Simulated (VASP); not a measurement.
# InP in VASP: notebook

InP is run at these levels: PBE+D3(BJ); tasks: single point.

Everything below comes from runs of VASP 6.6.1. Logs are shortened: lines on timing, memory, paths and dates and some standing lists are left out, and cuts for length are marked.

**1. The cell of the first run**

The cell holds a slab with vacuum, 4 atoms: a = 4.202 Å, b = 4.202 Å, c = 18.508 Å, α = 90.00°, β = 90.00°, γ = 120.00°.

**2. Single point, PBE+D3(BJ) (layers slid over each other)**

Input file INCAR:

```
SYSTEM = InP
ALGO     = Normal         ! electronic algorithm
DIPOL    = 0.5 0.5 0.364
EDIFF    = 1E-6           ! SCF threshold, eV
ENCUT    = 400            ! plane-wave cutoff, eV
GGA      = PE             ! functional
GGA_COMPAT= .FALSE.      
IDIPOL   = 3            
ISIF     = 2              ! what is computed and relaxed
ISMEAR   = 0              ! smearing method
IVDW     = 12             ! dispersion correction
LASPH    = .TRUE.         ! aspherical terms in the spheres
LCHARG   = .FALSE.        ! write CHGCAR
LDIPOL   = .TRUE.       
LREAL    = .FALSE.        ! projectors in reciprocal space
LWAVE    = .FALSE.        ! write WAVECAR
NBANDS   = 26             ! bands
NELM     = 120            ! most SCF steps
NELMDL   = -8           
PREC     = Accurate       ! precision mode
SIGMA    = 0.05           ! smearing width, eV
```

Input file KPOINTS:

```
k-points
0
G
  9 9 1
  0 0 0
```

Input file POSCAR:

```
InP
1.0
    4.2024829109      0.0000000000      0.0000000000
   -2.1012414555      3.6394569599      0.0000000000
    0.0000000000      0.0000000000     18.5080513898
In P
2 2
Direct
    0.3333333333      0.6666666667      0.2703702075
    0.2222222222      0.7777777778      0.4845486540
    0.6666666667      0.3333333333      0.2431374273
    0.5555555556      0.4444444444      0.4573158739
```

Potentials or basis: VASP PAW PBE potentials, release 64 (In_d, P).

On the command line:

```sh
> cat potpaw_PBE.64/In_d/POTCAR potpaw_PBE.64/P/POTCAR > POTCAR
> mpirun -np 1 vasp_std > vasp.out
```

OUTCAR:

```text
SYSTEM = InP
   EDIFF = 1E-6
   ENCUT = 400
   GGA = PE
   ISIF = 2
   ISMEAR = 0
   IVDW = 12
   LASPH = .TRUE.
   LREAL = .FALSE.
   NELM = 120
   NELMDL = -8
   PREC = Accurate
 IVDW          = 12

 ion  position               nearest neighbor table
   1  0.333  0.667  0.270-   3 2.48   3 2.48   3 2.48
   2  0.222  0.778  0.485-   4 2.48   4 2.48   4 2.48
   3  0.667  0.333  0.243-   1 2.48   1 2.48   1 2.48
   4  0.556  0.444  0.457-   2 2.48   2 2.48   2 2.48

  LATTYP: Found a hexagonal cell.
 ALAT       =     4.2024829109
 C/A-ratio  =     4.4040753484

  Lattice vectors:

 A1 = (   4.2024829109,   0.0000000000,   0.0000000000)
 A2 = (  -2.1012414555,   3.6394569599,   0.0000000000)
 A3 = (   0.0000000000,   0.0000000000,  18.5080513898)

Analysis of symmetry for initial positions (statically):
=====================================================================
 Subroutine PRICEL returns:
 Original cell was already a primitive cell.

 Routine SETGRP: Setting up the symmetry group for a
 hexagonal supercell.

 Subroutine GETGRP returns: Found  2 space group operations
 (whereof  2 operations were pure point group operations)
 out of a pool of 24 trial point group operations.

The static configuration has the point symmetry C_1h.

Analysis of symmetry for dynamics (positions and initial velocities):
=====================================================================
 Subroutine PRICEL returns:
 Original cell was already a primitive cell.

 Routine SETGRP: Setting up the symmetry group for a
 hexagonal supercell.

 Subroutine GETGRP returns: Found  2 space group operations
 (whereof  2 operations were pure point group operations)
 out of a pool of 24 trial point group operations.

The dynamic configuration has the point symmetry C_1h.

 Subroutine INISYM returns: Found  2 space group operations
 (whereof  2 operations are pure point group operations),
 and found     1 'primitive' translations

----------------------------------------------------------------------------------------

                                     Primitive cell

  volume of cell :     283.0761

  direct lattice vectors                    reciprocal lattice vectors
     4.202482911  0.000000000  0.000000000     0.237954567  0.137383133  0.000000000
    -2.101241455  3.639456960  0.000000000     0.000000000  0.274766266  0.000000000
     0.000000000  0.000000000 18.508051390     0.000000000  0.000000000  0.054030539

  length of vectors
     4.202482911  4.202482911 18.508051390     0.274766266  0.274766266  0.054030539

  position of ions in fractional coordinates (direct lattice)
     0.333333333  0.666666667  0.270370208
     0.222222222  0.777777778  0.484548654
     0.666666667  0.333333333  0.243137427
     0.555555556  0.444444444  0.457315874

  ion indices of the primitive-cell ions
   primitive index   ion index
                 1           1
                 2           2
                 3           3
                 4           4

----------------------------------------------------------------------------------------

 KPOINTS: k-points

Automatic generation of k-mesh.
 Grid dimensions read from file:
 generate k-points for:    9    9    1

 Generating k-lattice:

  Cartesian coordinates                     Fractional coordinates (reciprocal lattice)
     0.026439396  0.015264793  0.000000000     0.111111111  0.000000000  0.000000000
     0.000000000  0.030529585  0.000000000     0.000000000  0.111111111  0.000000000
     0.000000000  0.000000000  0.054030539     0.000000000  0.000000000  1.000000000

  Length of vectors
     0.030529585  0.030529585  0.054030539

  Shift w.r.t. Gamma in fractional coordinates (k-lattice)
     0.000000000  0.000000000  0.000000000

 Subroutine IBZKPT returns following result:
 ===========================================

 Found     25 irreducible k-points:

 Following reciprocal coordinates:
            Coordinates               Weight
  0.000000  0.000000  0.000000      1.000000
  0.111111  0.000000  0.000000      4.000000
 -0.111111  0.111111  0.000000      2.000000
  0.222222  0.000000  0.000000      4.000000
 -0.222222  0.222222  0.000000      2.000000
  0.333333  0.000000  0.000000      4.000000
[... 16 lines left out ...]
 -0.222222 -0.444444  0.000000      4.000000
  0.444444  0.333333  0.000000      4.000000
   k-points           NKPTS =     25   k-points in BZ     NKDIM =     25   number of bands    NBANDS=     26
   number of dos      NEDOS =    301   number of ions     NIONS =      4
   total plane-waves  NPLWV =  98784
   dimension x,y,z NGX =    28 NGY =   28 NGZ =  126
   dimension x,y,z NGXF=    56 NGYF=   56 NGZF=  252
   ions per type =               2   2
   NGX,Y,Z   is equivalent  to a cutoff of  11.08, 11.08, 11.32 a.u.
   NGXF,Y,Z  is equivalent  to a cutoff of  22.15, 22.15, 22.64 a.u.
 SYSTEM =  InP
   PREC   = accura    normal or accurate (medium, high low for compatibility)
   ISTART =      0    job   : 0-new  1-cont  2-samecut
   ICHARG =      2    charge: 1-file 2-atom 10-const
   ISPIN  =      1    spin polarized calculation?
   LNONCOLLINEAR =      F non collinear calculations
   LSORBIT =      F    spin-orbit coupling
   LASPH  =      T    aspherical Exc in radial PAW
   ENCUT  =  400.0 eV  29.40 Ry    5.42 a.u.   6.85  6.85 30.18*2*pi/ulx,y,z
   NELM   =    120;   NELMIN=  2; NELMDL= -8     # of ELM steps
   EDIFF  = 0.1E-05   stopping-criterion for ELM
   LREAL  =      F    real-space projection
   EDIFFG = 0.1E-04   stopping-criterion for IOM
   NSW    =      0    number of steps for IOM
   IBRION =     -1    ionic relax: 0-MD 1-quasi-New 2-CG
   NFREE  =      0    steps in history (QN), initial steepest desc. (CG)
   ISIF   =      2    stress and relaxation
   ISYM   =      2    0-nonsym 1-usesym 2-fastsym
   POTIM  = 0.5000    time-step for ionic-motion
   TEBEG  =    0.0;   TEEND  =   0.0 temperature during run
   PSTRESS=    0.0 pullay stress
   NELECT =      36.0000    total number of electrons
   NUPDOWN=      -1.0000    fix difference up-down
   EMIN   =  10.00;   EMAX   =-10.00  energy-range for DOS
   EFERMI =   0.00;   METHOD = LEGACY
   ISMEAR =     0;   SIGMA  =   0.05  broadening in eV -4-tet -1-fermi 0-gaus
   EFERMI_NEDOS =   21; number of points for ismear=-14 and -15
   IALGO  =     38    algorithm
   IMIX   =      4    mixing-type and parameters
     AMIX     =   0.40;   BMIX     =  1.00
     AMIX_MAG =   1.60;   BMIX_MAG =  1.00
  volume/ion in A,a.u.               =      70.77       477.57
  Fermi-wavevector in a.u.,A,eV,Ry     =   0.823268  1.555751  9.221624  0.677770
  Thomas-Fermi vector in A             =   1.934749
   LORBIT       =      0    0 simple, 1 ext, 2 COOP (PROOUT), +10 PAW based schemes
   GGA     = PE    functional components
   LHFCALC =     F    Hartree Fock is set to
   AEXX    =    0.0000 exact exchange contribution
   IVDW    =    12    specifies the selected vdW correction
   LEPSILON=     F    determine dielectric tensor
   LRPA    =     F    only Hartree local field effects (RPA)
 non-spin polarized calculation
 Gauss-broadening in eV      SIGMA  =   0.05
  energy-cutoff  :      400.00
  volume of cell :      283.08
 maximum number of plane-waves:      5169
   NGX = 13   NGY = 13   NGZ = 61

 number of electron      35.9999993 magnetization

 dipolmoment           0.000000      0.000000     -0.158617 electrons x Angstroem

 Free energy of the ion-electron system (eV)
  ---------------------------------------------------
  ext. energy  EPLUGINS =         0.00000000
  ---------------------------------------------------
  free energy    TOTEN  =       -15.02897756 eV

  energy without entropy =      -15.02892110  energy(sigma->0) =      -15.02894933

 E-fermi :  -0.9869     XC(G=0):  -4.1407

 val. band max:       -1.0758928771   @ k =   0.3333   0.3333   0.0000
 cond. band min:      -0.9069836868   @ k =   0.0000   0.0000   0.0000
 fundamental gap:      0.1689091903
 Fermi energy:        -0.9869285434

 k-point     1 :       0.0000    0.0000    0.0000
  band No.  band energies     occupation
      1     -16.2008      2.00000
      2     -16.0651      2.00000
      3     -16.0604      2.00000
      4     -15.9665      2.00000
      5     -15.9579      2.00000
      6     -15.3008      2.00000
[... 18 lines left out ...]
     25       3.4611      0.00000
     26       3.8105      0.00000

 k-point     2 :       0.1111    0.0000    0.0000
  band No.  band energies     occupation
      1     -16.1960      2.00000
      2     -16.0661      2.00000
      3     -16.0570      2.00000
      4     -15.9682      2.00000
      5     -15.9563      2.00000
      6     -15.2960      2.00000
[... 18 lines left out ...]
     25       3.4015      0.00000
     26       3.7452      0.00000

 k-point     3 :      -0.1111    0.1111    0.0000
  band No.  band energies     occupation
      1     -16.1969      2.00000
      2     -16.0681      2.00000
      3     -16.0541      2.00000
      4     -15.9641      2.00000
      5     -15.9605      2.00000
      6     -15.2961      2.00000
[... 18 lines left out ...]
     25       3.4739      0.00000
     26       3.6741      0.00000

 k-point     4 :       0.2222    0.0000    0.0000
  band No.  band energies     occupation
      1     -16.1890      2.00000
      2     -16.0713      2.00000
      3     -16.0435      2.00000
      4     -15.9736      2.00000
      5     -15.9487      2.00000
      6     -15.2885      2.00000
[... 18 lines left out ...]
     25       4.1669      0.00000
     26       4.2606      0.00000
[... 496 lines left out ...]
      1     -16.1766      2.00000
      2     -16.0708      2.00000
      3     -16.0316      2.00000
      4     -15.9785      2.00000
      5     -15.9329      2.00000
      6     -15.2738      2.00000
[... 18 lines left out ...]
     25       4.9444      0.00000
     26       5.1750      0.00000

 k-point    23 :      -0.2222   -0.4444    0.0000
  band No.  band energies     occupation
      1     -16.1780      2.00000
      2     -16.0713      2.00000
      3     -16.0303      2.00000
      4     -15.9766      2.00000
      5     -15.9344      2.00000
      6     -15.2741      2.00000
[... 18 lines left out ...]
     25       4.9133      0.00000
     26       5.4030      0.00000

 k-point    24 :       0.4444    0.3333    0.0000
  band No.  band energies     occupation
      1     -16.1809      2.00000
      2     -16.0692      2.00000
      3     -16.0297      2.00000
      4     -15.9739      2.00000
      5     -15.9370      2.00000
      6     -15.2748      2.00000
[... 18 lines left out ...]
     25       4.8483      0.00000
     26       5.3789      0.00000

 [... further k-points ...]

------------------------ aborting loop because EDIFF is reached ----------------------------------------

 vacuum level on the upper side and lower side of the slab       (xc-potential included)        -0.918         0.896

 Edisp (eV)   -0.74963

 E8    (eV) :    -0.3449

  FORCE on cell =-STRESS in cart. coord.  units (eV):
  Direction    XX          YY          ZZ          XY          YZ          ZX
  --------------------------------------------------------------------------------------
  -------------------------------------------------------------------------------------
  Total      -0.14852    -0.15697     0.22712    -0.00732     0.33071    -0.57281
  in kB      -0.84062    -0.88844     1.28545    -0.04141     1.87180    -3.24205
  external pressure =       -0.15 kB  Pullay stress =        0.00 kB

 VOLUME and BASIS-vectors are now :
 -----------------------------------------------------------------------------
  energy-cutoff  :      400.00
  volume of cell :      283.08
      direct lattice vectors                 reciprocal lattice vectors
     4.202482911  0.000000000  0.000000000     0.237954567  0.137383133  0.000000000
    -2.101241455  3.639456960  0.000000000     0.000000000  0.274766266  0.000000000
     0.000000000  0.000000000 18.508051390     0.000000000  0.000000000  0.054030539

 POSITION                                       TOTAL-FORCE (eV/Angst)
 -----------------------------------------------------------------------------------
     -0.00000      2.42630      5.00403         0.018757     -0.010829      0.059992
     -0.70041      2.83069      8.96805         0.047328     -0.027325      0.104226
      2.10124      1.21315      4.50000         0.134105     -0.077426     -0.105686
      1.40083      1.61754      8.46403        -0.200190      0.115580     -0.058533
 -----------------------------------------------------------------------------------
    total drift:                                0.000019     -0.000012      0.001140

  FREE ENERGIE OF THE ION-ELECTRON SYSTEM (eV)
  ---------------------------------------------------
  free  energy   TOTEN  =       -15.7786121207 eV

  energy  without entropy=      -15.7785556661  energy(sigma->0) =      -15.77858389

 vacuum level on the upper side and lower side of the slab         2.614         4.492
```

It took 3.6 min on 1 thread of Intel Xeon 8481C, shared host; peak memory 0.36 GiB.

What came out:

```
Free energy                : -15.7786 eV
Largest force              : 0.238 eV/Å
Band gap on the k mesh     : 0.17 eV (least direct gap 0.46 eV)
Dispersion energy per atom : -0.187 eV
```

Forces in eV/Å, atoms in the order of the input:
```
In   0.019 -0.011  0.060
In   0.047 -0.027  0.104
P    0.134 -0.077 -0.106
P   -0.200  0.116 -0.059
```

Levels at points of the mesh, in eV from the valence-band top:
```
           k point  band 15  band 16  band 17  band 18  band 19  band 20  band 21  band 22
(0.00, 0.00, 0.00)    -1.25    -1.24    -0.30    -0.30     0.17     1.08     2.55     3.88
```

Caveat: the cell differs from its parent crystal (layers slid over each other); semilocal functionals underestimate gaps, and a narrow one can read as zero; spin-orbit coupling is left out, which moves the levels of the heavy elements.

**3. Single point, PBE+D3(BJ) (layers slid over each other)**

Input file INCAR:

```
PREC = Accurate ; ENCUT = 400
EDIFF = 1E-6 ; ISMEAR = 0
SIGMA = 0.05 ; LREAL = False
LASPH = True ; NELM = 120
ALGO = Normal ; ISIF = 2
LWAVE = False ; LCHARG = False
LDIPOL = True ; IDIPOL = 3
DIPOL = 0.5 0.5 0.378 ; GGA = PE
IVDW = 12 ; NBANDS = 26
GGA_COMPAT = False ; NELMDL = -8
```

Input file KPOINTS:

```
Automatic mesh
0
Gamma
  9 9 1
```

Input file POSCAR:

```
InP
1.0
    4.2024829109      0.0000000000      0.0000000000
   -2.1012414555      3.6394569599      0.0000000000
    0.0000000000      0.0000000000     18.5080513898
In P
2 2
Direct
    0.3333333333      0.6666666667      0.2703702075
    0.2222222222      0.7777777778      0.5126445345
    0.6666666667      0.3333333333      0.2431374273
    0.5555555556      0.4444444444      0.4854117544
```

Potentials or basis: VASP PAW PBE potentials, release 64 (In_d, P).

On the command line:

```sh
> cat potpaw_PBE.64/In_d/POTCAR potpaw_PBE.64/P/POTCAR > POTCAR
> mpirun -np 1 vasp_std > vasp.out
```

It took 6.2 min on 1 thread of Intel Xeon 8481C, shared host; peak memory 0.36 GiB.

The run converged. Its results:

```yaml
Free_energy: -15.7670 eV
Largest_force: 0.102 eV/Å
Band_gap_on_the_k_mesh: 0.16 eV (least direct gap 0.37 eV)
Dispersion_energy_per_atom: -0.172 eV
```

Forces in eV/Å, atoms in the order of the input:
```
In   0.011 -0.006  0.072
In   0.014 -0.008  0.002
P    0.042 -0.024 -0.007
P   -0.066  0.038 -0.067
```

Levels at points of the mesh, in eV from the valence-band top:
| k point | band 16 | band 17 | band 18 | band 19 | band 20 | band 21 |
| --- | --- | --- | --- | --- | --- | --- |
| (0.00, 0.00, 0.00) | -1.18 | -0.21 | -0.21 | 0.16 | 1.14 | 2.55 |

Caveat: the cell differs from its parent crystal (layers slid over each other); semilocal functionals underestimate gaps, and a narrow one can read as zero; spin-orbit coupling is left out, which moves the levels of the heavy elements.
